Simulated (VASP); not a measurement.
A run of VASP 6.6.1 is set up as follows.

Contents of POSCAR:

```
La2O3
1.0
    3.9307778800      0.0000000000      0.0000000000
   -1.9653889400      3.4041535000      0.0000000000
    0.0000000000      0.0000000000      6.1119535200
La O
2 3
Direct
    0.6666666667      0.3333333333      0.7537643200
    0.3333333333      0.6666666667      0.2462356800
    0.6666666667      0.3333333333      0.3541093500
    0.3333333333      0.6666666667      0.6458906500
    0.0000000000      0.0000000000      0.0000000000
```

File INCAR.step1:

```
  PREC = Accurate
  ENCUT = 600
  ISMEAR = 0
  SIGMA = 0.01
  LREAL = False
  LASPH = True
  NELM = 60
  GGA = PE
  ALGO = Normal
  EDIFF = 1E-4
  LWAVE = True
  LCHARG = False
```

INCAR.step2

```
  PREC = Accurate
  ENCUT = 600
  EDIFF = 1E-6
  ISMEAR = 0
  SIGMA = 0.01
  LREAL = False
  LASPH = True
  NELM = 60
  ALGO = Normal
  ISIF = 3
  LWAVE = False
  LCHARG = False
  METAGGA = R2SCAN
  LMIXTAU = True
  IBRION = 2
  NSW = 80
  EDIFFG = -0.01
  ISTART = 1
```

The input KPOINTS:

```
regular mesh
0
Gamma
  6 6 4
```

Potentials or basis: VASP PAW PBE potentials, release 64 (La, O).

Run with:

```bash
$ cat potpaw_PBE.64/La/POTCAR potpaw_PBE.64/O/POTCAR > POTCAR
$ cp INCAR.step1 INCAR
$ mpirun -np 1 vasp_std > vasp.out
$ cp INCAR.step2 INCAR
$ mpirun -np 1 vasp_std > vasp.out
```

Task: Estimate the band gap on the k mesh.

Result: 4.25 eV (least direct gap 4.36 eV).

Task: Predict the relaxed volume.

Result: 16.36 Å³/atom.

Task: Predict the relaxed cell.

Result: a = 3.930 Å, b = 3.930 Å, c = 6.116 Å, α = 90.00°, β = 90.00°, γ = 120.00°.

Forces on the atoms (eV/Å):
```
La   0.000  0.000 -0.005
La   0.000  0.000  0.005
O    0.000  0.000 -0.003
O    0.000  0.000  0.003
O    0.000  0.000  0.000
```

Caveat: the PAW data sets were made with another functional, which shifts forces and pressure a little; spin-orbit coupling is left out, which moves the levels of the heavy elements. A k mesh can miss the band edges.

The r2SCAN cell relaxation behind this (5 atoms in its input) took 9.6 min of wall time on one MPI rank of AMD EPYC 9R45 (Zen 5). The host was shared with other jobs, which can slow a run.
